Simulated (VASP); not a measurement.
# SiHg (R-3m) in VASP: notebook

Runs on SiHg. Level: PBE. Tasks: single point, relaxation of cell and atoms.

Program: VASP 6.6.1. These are calculated values, not measurements. Logs are shortened: lines on timing, memory, paths and dates and some standing lists are left out, and cuts for length are marked.

## 1. The cell of the first run

Symmetry: R-3m, No. 166, trigonal system. The conventional cell has a = 3.602 Å, b = 3.602 Å, c = 11.145 Å, α = 90.00°, β = 90.00°, γ = 120.00°. Within 3.7 Å of Si (site symmetry -3m) lie 6 Hg at 2.79 Å and 6 Si at 3.60 Å. Within 3.7 Å of Hg (site symmetry -3m) lie 6 Si at 2.79 Å and 6 Hg at 3.60 Å.

The cell was generated, and may not be a known phase.

## 2. Single point, PBE

Input file INCAR:

```
PREC = Accurate
ENCUT = 500
EDIFF = 1E-6
ISMEAR = 0
SIGMA = 0.1
LREAL = F
LASPH = T
NELM = 120
ALGO = Normal
ISIF = 2
LWAVE = F
LCHARG = F
GGA = PE
NBANDS = 15
GGA_COMPAT = F
```

Input file KPOINTS:

```
Automatic mesh
0
Gamma
  6 6 6
```

Input file POSCAR:

```
SiHg
1.0
    1.8008009922      1.0396929376      3.7149791155
   -1.8008009922      1.0396929376      3.7149791155
    0.0000000000     -2.0793858752      3.7149791155
Si Hg
1 1
Direct
    0.0000000000      0.0000000000      0.0000000000
    0.5000000000      0.5000000000      0.5000000000
```

Potentials or basis: VASP PAW PBE potentials, release 64 (Si, Hg).

Launch:

```console
$ cat potpaw_PBE.64/Si/POTCAR potpaw_PBE.64/Hg/POTCAR > POTCAR
$ mpirun -np 1 vasp_std > vasp.out
```

OUTCAR:

```text
PREC = Accurate
   ENCUT = 500
   EDIFF = 1E-6
   ISMEAR = 0
   LREAL = F
   LASPH = T
   NELM = 120
   ISIF = 2
   GGA = PE

 ion  position               nearest neighbor table
   1  0.000  0.000  0.000-   2 2.79   2 2.79   2 2.79   2 2.79   2 2.79   2 2.79
   2  0.500  0.500  0.500-   1 2.79   1 2.79   1 2.79   1 2.79   1 2.79   1 2.79

  LATTYP: Found a trigonal (rhomboedric) cell.
 ALAT       =     4.2573366612
 COS(alpha) =     0.6421628313

  Lattice vectors:

 A1 = (   1.8008009922,   1.0396929376,   3.7149791155)
 A2 = (  -1.8008009922,   1.0396929376,   3.7149791155)
 A3 = (   0.0000000000,  -2.0793858752,   3.7149791155)

Analysis of symmetry for initial positions (statically):
=====================================================================
 Subroutine PRICEL returns:
 Original cell was already a primitive cell.

 Routine SETGRP: Setting up the symmetry group for a
 trigonal (rhombohedral) supercell.

 Subroutine GETGRP returns: Found 12 space group operations
 (whereof 12 operations were pure point group operations)
 out of a pool of 12 trial point group operations.

The static configuration has the point symmetry D_3d.

Analysis of symmetry for dynamics (positions and initial velocities):
=====================================================================
 Subroutine PRICEL returns:
 Original cell was already a primitive cell.

 Routine SETGRP: Setting up the symmetry group for a
 trigonal (rhombohedral) supercell.

 Subroutine GETGRP returns: Found 12 space group operations
 (whereof 12 operations were pure point group operations)
 out of a pool of 12 trial point group operations.

The dynamic configuration has the point symmetry D_3d.

 Subroutine INISYM returns: Found 12 space group operations
 (whereof 12 operations are pure point group operations),
 and found     1 'primitive' translations

----------------------------------------------------------------------------------------

                                     Primitive cell

  volume of cell :      41.7329

  direct lattice vectors                    reciprocal lattice vectors
     1.800800992  1.039692938  3.714979115     0.277654223  0.160303740  0.089726839
    -1.800800992  1.039692938  3.714979115    -0.277654223  0.160303740  0.089726839
     0.000000000 -2.079385875  3.714979115     0.000000000 -0.320607481  0.089726839

  length of vectors
[... 91 lines left out ...]
   TEBEG  =    0.0;   TEEND  =   0.0 temperature during run
   PSTRESS=    0.0 pullay stress
   NELECT =      16.0000    total number of electrons
   NUPDOWN=      -1.0000    fix difference up-down
   EMIN   =  10.00;   EMAX   =-10.00  energy-range for DOS
   EFERMI =   0.00;   METHOD = LEGACY
   ISMEAR =     0;   SIGMA  =   0.10  broadening in eV -4-tet -1-fermi 0-gaus
   EFERMI_NEDOS =   21; number of points for ismear=-14 and -15
   IALGO  =     38    algorithm
   IMIX   =      4    mixing-type and parameters
     AMIX     =   0.40;   BMIX     =  1.00
     AMIX_MAG =   1.60;   BMIX_MAG =  1.00
  volume/ion in A,a.u.               =      20.87       140.81
  Fermi-wavevector in a.u.,A,eV,Ry     =   1.189292  2.247437 19.244307  1.414417
  Thomas-Fermi vector in A             =   2.325403
   LORBIT       =      0    0 simple, 1 ext, 2 COOP (PROOUT), +10 PAW based schemes
   GGA     = PE    functional components
   LHFCALC =     F    Hartree Fock is set to
   AEXX    =    0.0000 exact exchange contribution
   IVDW    =     0    specifies the selected vdW correction
   LEPSILON=     F    determine dielectric tensor
   LRPA    =     F    only Hartree local field effects (RPA)
 non-spin polarized calculation
 Gauss-broadening in eV      SIGMA  =   0.10
  energy-cutoff  :      500.00
  volume of cell :       41.73
 maximum number of plane-waves:      1087
   NGX = 15   NGY = 15   NGZ = 15

 number of electron      15.9999999 magnetization

 Free energy of the ion-electron system (eV)
  ---------------------------------------------------
  ext. energy  EPLUGINS =         0.00000000
  ---------------------------------------------------
  free energy    TOTEN  =        -4.49875128 eV

  energy without entropy =       -4.49452524  energy(sigma->0) =       -4.49663826

 E-fermi :   4.8979     XC(G=0): -10.5822

 val. band max:        4.8656830796   @ k =  -0.3333   0.3333   0.0000
 cond. band min:       4.9511517522   @ k =   0.5000   0.5000  -0.0000
 fundamental gap:      0.0854686725
 Fermi energy:         4.8978703254

 k-point     1 :       0.0000    0.0000    0.0000
  band No.  band energies     occupation
      1      -6.2280      2.00000
      2      -2.8226      2.00000
      3      -2.5905      2.00000
      4      -2.5905      2.00000
      5      -2.4085      2.00000
      6      -2.4085      2.00000
      7       4.0610      2.00000
      8       6.6404      0.00000
      9       7.4191      0.00000
     10       7.4191      0.00000
     11      12.7830      0.00000
     12      14.1324      0.00000
     13      14.1324      0.00000
     14      14.3920      0.00000
[... 401 lines left out ...]
      2      -2.7590      2.00000
      3      -2.6479      2.00000
      4      -2.3565      2.00000
      5      -2.0750      2.00000
      6       0.1269      2.00000
      7       0.9620      2.00000
      8       1.5144      2.00000
      9       3.2039      2.00000
     10       7.3318      0.00000
     11      11.9534      0.00000
     12      12.1232      0.00000
     13      15.0634      0.00000
     14      16.2850      0.00000
     15      17.5391      0.00000

 [... further k-points ...]

------------------------ aborting loop because EDIFF is reached ----------------------------------------

  FORCE on cell =-STRESS in cart. coord.  units (eV):
  Direction    XX          YY          ZZ          XY          YZ          ZX
  --------------------------------------------------------------------------------------
  -------------------------------------------------------------------------------------
  Total        0.0345023      0.0345023      0.1265318      0.0000000     -0.0000000      0.0000000
  in kB        1.3245873      1.3245873      4.8577133      0.0000000     -0.0000000      0.0000000
  external PRESSURE =       2.5022959 kB  Pullay stress =       0.0000000 kB

 VOLUME and BASIS-vectors are now :
 -----------------------------------------------------------------------------
  energy-cutoff  :      500.00
  volume of cell :       41.73
      direct lattice vectors                 reciprocal lattice vectors
     1.800800992  1.039692938  3.714979115     0.277654223  0.160303740  0.089726839
    -1.800800992  1.039692938  3.714979115    -0.277654223  0.160303740  0.089726839
     0.000000000 -2.079385875  3.714979115     0.000000000 -0.320607481  0.089726839

 POSITION                                       TOTAL-FORCE (eV/Angst)
 -----------------------------------------------------------------------------------
      0.00000      0.00000      0.00000         0.000000     -0.000000     -0.000000
      0.00000      0.00000      5.57247        -0.000000      0.000000      0.000000
 -----------------------------------------------------------------------------------
    total drift:                               -0.000000      0.000000      0.000000

  FREE ENERGIE OF THE ION-ELECTRON SYSTEM (eV)
  ---------------------------------------------------
  free  energy   TOTEN  =        -4.4987512818 eV

  energy  without entropy=       -4.4945252355  energy(sigma->0) =       -4.49663826
```

stdout:

```text
POSCAR found type information on POSCAR SiHg
 POSCAR found :  2 types and       2 ions
 scaLAPACK will be used
 LDA part: xc-table for (Slater+PW92), standard interpolation
 POSCAR, INCAR and KPOINTS ok, starting setup
 FFT: planning ... GRIDC
 FFT: planning ... GRID_SOFT
 FFT: planning ... GRID
 WAVECAR not read
 entering main loop
```

Run time: 17 s. Hardware: 1 thread of Intel Xeon 8481C, shared host; peak memory 0.18 GiB.

What came out:

```yaml
Free_energy: -4.4988 eV
Pressure: 0.3 GPa
Band_gap_on_the_k_mesh: zero (bands 8 and 9 overlap by 5.39 eV)
```

Levels at points of the mesh, in eV from the Fermi level:
| k point | band 5 | band 6 | band 7 | band 8 | band 9 | band 10 | band 11 | band 12 |
| --- | --- | --- | --- | --- | --- | --- | --- | --- |
| (0.00, 0.00, 0.00) | -7.31 | -7.31 | -0.84 | 1.74 | 2.52 | 2.52 | 7.89 | 9.23 |
| (0.50, 0.00, 0.00) | -7.32 | -6.84 | -5.05 | 2.03 | 2.11 | 2.84 | 4.30 | 4.97 |
| (0.50, 0.50, 0.00) | -6.83 | -4.78 | -4.30 | -2.11 | -1.41 | 0.05 | 5.48 | 9.79 |
| (0.50, 0.50, 0.50) | -7.16 | -7.16 | -6.62 | 3.69 | 3.69 | 5.71 | 6.02 | 6.02 |

Caveat: spin-orbit coupling is left out, which moves the levels of the heavy elements.

## 3. Single point, PBE

This run uses another cell than the first one, of 41.65 Å³/atom.

Input file INCAR:

```
SYSTEM = SiHg
  ALGO = Normal
  EDIFF = 1E-6
  ENCUT = 500
  GGA = PE
  GGA_COMPAT = .FALSE.
  ISIF = 2
  ISMEAR = 0
  LASPH = .TRUE.
  LCHARG = .FALSE.
  LREAL = .FALSE.
  LWAVE = .FALSE.
  NBANDS = 15
  NELM = 120
  PREC = Accurate
  SIGMA = 0.1
```

Input file KPOINTS:

```
k-points
0
G
  6 6 6
  0 0 0
```

Input file POSCAR:

```
SiHg
1.0
    2.1840680400      1.2609722700      5.0407175400
   -2.1840680400      1.2609722700      5.0407175400
    0.0000000000     -2.5219445400      5.0407175400
Si Hg
1 1
Direct
    0.0000000000      0.0000000000      0.0000000000
    0.5000000000      0.5000000000      0.5000000000
```

Potentials or basis: VASP PAW PBE potentials, release 64 (Si, Hg).

Launch:

```console
$ cat potpaw_PBE.64/Si/POTCAR potpaw_PBE.64/Hg/POTCAR > POTCAR
$ mpirun -np 1 vasp_std > vasp.out
```

OUTCAR:

```text
SYSTEM = SiHg
   EDIFF = 1E-6
   ENCUT = 500
   GGA = PE
   ISIF = 2
   ISMEAR = 0
   LASPH = .TRUE.
   LREAL = .FALSE.
   NELM = 120
   PREC = Accurate

 ion  position               nearest neighbor table
   1  0.000  0.000  0.000-
   2  0.500  0.500  0.500-

  LATTYP: Found a trigonal (rhomboedric) cell.
 ALAT       =     5.6364028943
 COS(alpha) =     0.6996979725

  Lattice vectors:

 A1 = (   2.1840680400,   1.2609722700,   5.0407175400)
 A2 = (  -2.1840680400,   1.2609722700,   5.0407175400)
 A3 = (   0.0000000000,  -2.5219445400,   5.0407175400)

Analysis of symmetry for initial positions (statically):
=====================================================================
 Subroutine PRICEL returns:
 Original cell was already a primitive cell.

 Routine SETGRP: Setting up the symmetry group for a
 trigonal (rhombohedral) supercell.

 Subroutine GETGRP returns: Found 12 space group operations
 (whereof 12 operations were pure point group operations)
 out of a pool of 12 trial point group operations.

The static configuration has the point symmetry D_3d.

Analysis of symmetry for dynamics (positions and initial velocities):
=====================================================================
 Subroutine PRICEL returns:
 Original cell was already a primitive cell.

 Routine SETGRP: Setting up the symmetry group for a
 trigonal (rhombohedral) supercell.

 Subroutine GETGRP returns: Found 12 space group operations
 (whereof 12 operations were pure point group operations)
 out of a pool of 12 trial point group operations.

The dynamic configuration has the point symmetry D_3d.

 Subroutine INISYM returns: Found 12 space group operations
 (whereof 12 operations are pure point group operations),
 and found     1 'primitive' translations

----------------------------------------------------------------------------------------

                                     Primitive cell

  volume of cell :      83.2943

  direct lattice vectors                    reciprocal lattice vectors
     2.184068040  1.260972270  5.040717540     0.228930597  0.132173142  0.066128152
    -2.184068040  1.260972270  5.040717540    -0.228930597  0.132173142  0.066128152
     0.000000000 -2.521944540  5.040717540     0.000000000 -0.264346284  0.066128152

  length of vectors
     5.636402894  5.636402894  5.636402894     0.272492000  0.272492000  0.272492000

  position of ions in fractional coordinates (direct lattice)
     0.000000000  0.000000000  0.000000000
     0.500000000  0.500000000  0.500000000

  ion indices of the primitive-cell ions
   primitive index   ion index
                 1           1
                 2           2

----------------------------------------------------------------------------------------

 KPOINTS: k-points

Automatic generation of k-mesh.
 Grid dimensions read from file:
 generate k-points for:    6    6    6

 Generating k-lattice:

  Cartesian coordinates                     Fractional coordinates (reciprocal lattice)
     0.038155099  0.022028857  0.011021359     0.166666667  0.000000000 -0.000000000
    -0.038155099  0.022028857  0.011021359     0.000000000  0.166666667 -0.000000000
[... 41 lines left out ...]
   number of dos      NEDOS =    301   number of ions     NIONS =      2
   total plane-waves  NPLWV =  74088
   dimension x,y,z NGX =    42 NGY =   42 NGZ =   42
   dimension x,y,z NGXF=    84 NGYF=   84 NGZF=   84
   ions per type =               1   1
   NGX,Y,Z   is equivalent  to a cutoff of  12.39, 12.39, 12.39 a.u.
   NGXF,Y,Z  is equivalent  to a cutoff of  24.78, 24.78, 24.78 a.u.
 SYSTEM =  SiHg
   PREC   = accura    normal or accurate (medium, high low for compatibility)
   ISTART =      0    job   : 0-new  1-cont  2-samecut
   ICHARG =      2    charge: 1-file 2-atom 10-const
   ISPIN  =      1    spin polarized calculation?
   LNONCOLLINEAR =      F non collinear calculations
   LSORBIT =      F    spin-orbit coupling
   LASPH  =      T    aspherical Exc in radial PAW
   ENCUT  =  500.0 eV  36.75 Ry    6.06 a.u.  10.28 10.28 10.28*2*pi/ulx,y,z
   NELM   =    120;   NELMIN=  2; NELMDL= -5     # of ELM steps
   EDIFF  = 0.1E-05   stopping-criterion for ELM
   LREAL  =      F    real-space projection
   EDIFFG = 0.1E-04   stopping-criterion for IOM
   NSW    =      0    number of steps for IOM
   IBRION =     -1    ionic relax: 0-MD 1-quasi-New 2-CG
   NFREE  =      0    steps in history (QN), initial steepest desc. (CG)
   ISIF   =      2    stress and relaxation
   ISYM   =      2    0-nonsym 1-usesym 2-fastsym
   POTIM  = 0.5000    time-step for ionic-motion
   TEBEG  =    0.0;   TEEND  =   0.0 temperature during run
   PSTRESS=    0.0 pullay stress
   NELECT =      16.0000    total number of electrons
   NUPDOWN=      -1.0000    fix difference up-down
   EMIN   =  10.00;   EMAX   =-10.00  energy-range for DOS
   EFERMI =   0.00;   METHOD = LEGACY
   ISMEAR =     0;   SIGMA  =   0.10  broadening in eV -4-tet -1-fermi 0-gaus
   EFERMI_NEDOS =   21; number of points for ismear=-14 and -15
   IALGO  =     38    algorithm
   IMIX   =      4    mixing-type and parameters
     AMIX     =   0.40;   BMIX     =  1.00
     AMIX_MAG =   1.60;   BMIX_MAG =  1.00
  volume/ion in A,a.u.               =      41.65       281.05
  Fermi-wavevector in a.u.,A,eV,Ry     =   0.944589  1.785015 12.139786  0.892249
  Thomas-Fermi vector in A             =   2.072409
   LORBIT       =      0    0 simple, 1 ext, 2 COOP (PROOUT), +10 PAW based schemes
   GGA     = PE    functional components
   LHFCALC =     F    Hartree Fock is set to
   AEXX    =    0.0000 exact exchange contribution
   IVDW    =     0    specifies the selected vdW correction
   LEPSILON=     F    determine dielectric tensor
   LRPA    =     F    only Hartree local field effects (RPA)
 non-spin polarized calculation
 Gauss-broadening in eV      SIGMA  =   0.10
  energy-cutoff  :      500.00
  volume of cell :       83.29
 maximum number of plane-waves:      2137
 NGX is ok and might be reduce to    42

 number of electron      16.0000001 magnetization

 Free energy of the ion-electron system (eV)
  ---------------------------------------------------
  ext. energy  EPLUGINS =         0.00000000
  ---------------------------------------------------
  free energy    TOTEN  =        -2.59291108 eV

  energy without entropy =       -2.58189419  energy(sigma->0) =       -2.58740264

 E-fermi :   0.1210     XC(G=0):  -7.6325

 val. band max:        0.1083526819   @ k =   0.5000   0.1667   0.0000
 cond. band min:       0.1347263917   @ k =  -0.1667   0.1667   0.0000
 fundamental gap:      0.0263737098
 Fermi energy:         0.1209551142

 k-point     1 :       0.0000    0.0000    0.0000
  band No.  band energies     occupation
      1      -7.4018      2.00000
      2      -5.8033      2.00000
      3      -5.7867      2.00000
      4      -5.7867      2.00000
      5      -5.7322      2.00000
      6      -5.7322      2.00000
      7      -2.0413      2.00000
      8      -0.4026      2.00000
      9       1.6017      0.00000
     10       1.6017      0.00000
     11       6.1022      0.00000
     12       6.9350      0.00000
     13       7.4375      0.00000
     14       7.4375      0.00000
[... 401 lines left out ...]
      2      -5.7989      2.00000
      3      -5.7785      2.00000
      4      -5.7225      2.00000
      5      -5.6712      2.00000
      6      -5.2966      2.00000
      7      -2.6304      2.00000
      8      -1.1456      2.00000
      9      -0.2984      2.00000
     10       1.0921      0.00000
     11       4.7061      0.00000
     12       5.3495      0.00000
     13       6.4845      0.00000
     14       7.4106      0.00000
     15       9.2957      0.00000

 [... further k-points ...]

------------------------ aborting loop because EDIFF is reached ----------------------------------------

  FORCE on cell =-STRESS in cart. coord.  units (eV):
  Direction    XX          YY          ZZ          XY          YZ          ZX
  --------------------------------------------------------------------------------------
  -------------------------------------------------------------------------------------
  Total       -3.4204952     -3.4204952     -3.8061560      0.0000000     -0.0000000      0.0000000
  in kB      -65.7936925    -65.7936924    -73.2119297      0.0000000     -0.0000000      0.0000000
  external PRESSURE =     -68.2664382 kB  Pullay stress =       0.0000000 kB

 VOLUME and BASIS-vectors are now :
 -----------------------------------------------------------------------------
  energy-cutoff  :      500.00
  volume of cell :       83.29
      direct lattice vectors                 reciprocal lattice vectors
     2.184068040  1.260972270  5.040717540     0.228930597  0.132173142  0.066128152
    -2.184068040  1.260972270  5.040717540    -0.228930597  0.132173142  0.066128152
     0.000000000 -2.521944540  5.040717540     0.000000000 -0.264346284  0.066128152

 POSITION                                       TOTAL-FORCE (eV/Angst)
 -----------------------------------------------------------------------------------
      0.00000      0.00000      0.00000         0.000000     -0.000000      0.000000
      0.00000      0.00000      7.56108        -0.000000      0.000000     -0.000000
 -----------------------------------------------------------------------------------
    total drift:                                0.000000      0.000000     -0.000000

  FREE ENERGIE OF THE ION-ELECTRON SYSTEM (eV)
  ---------------------------------------------------
  free  energy   TOTEN  =        -2.5929110849 eV

  energy  without entropy=       -2.5818941892  energy(sigma->0) =       -2.58740264
```

It took 63 s on 1 thread of Intel Xeon 8481C, shared host; peak memory 0.27 GiB.

Results:

- Free energy: -2.5929 eV
- Pressure: -6.8 GPa
- Band gap on the k mesh: zero (bands 8 and 9 overlap by 2.30 eV)

Levels at points of the mesh, in eV from the Fermi level:
| k point | band 6 | band 7 | band 8 | band 9 | band 10 | band 11 |
| --- | --- | --- | --- | --- | --- | --- |
| (0.00, 0.00, 0.00) | -5.85 | -2.16 | -0.52 | 1.48 | 1.48 | 5.98 |
| (0.50, 0.00, 0.00) | -5.77 | -3.30 | 0.36 | 1.15 | 1.73 | 2.03 |
| (0.50, 0.50, 0.00) | -5.35 | -2.30 | -1.59 | -0.66 | 0.61 | 5.14 |
| (0.50, 0.50, 0.50) | -5.85 | -4.35 | 1.65 | 1.65 | 2.80 | 4.03 |

Caveat: the cell stands under tension; spin-orbit coupling is left out, which moves the levels of the heavy elements.

(Part 1 of 2 ends here.)

The gap in the log of VASP goes by the Fermi energy; the results here count the filled bands.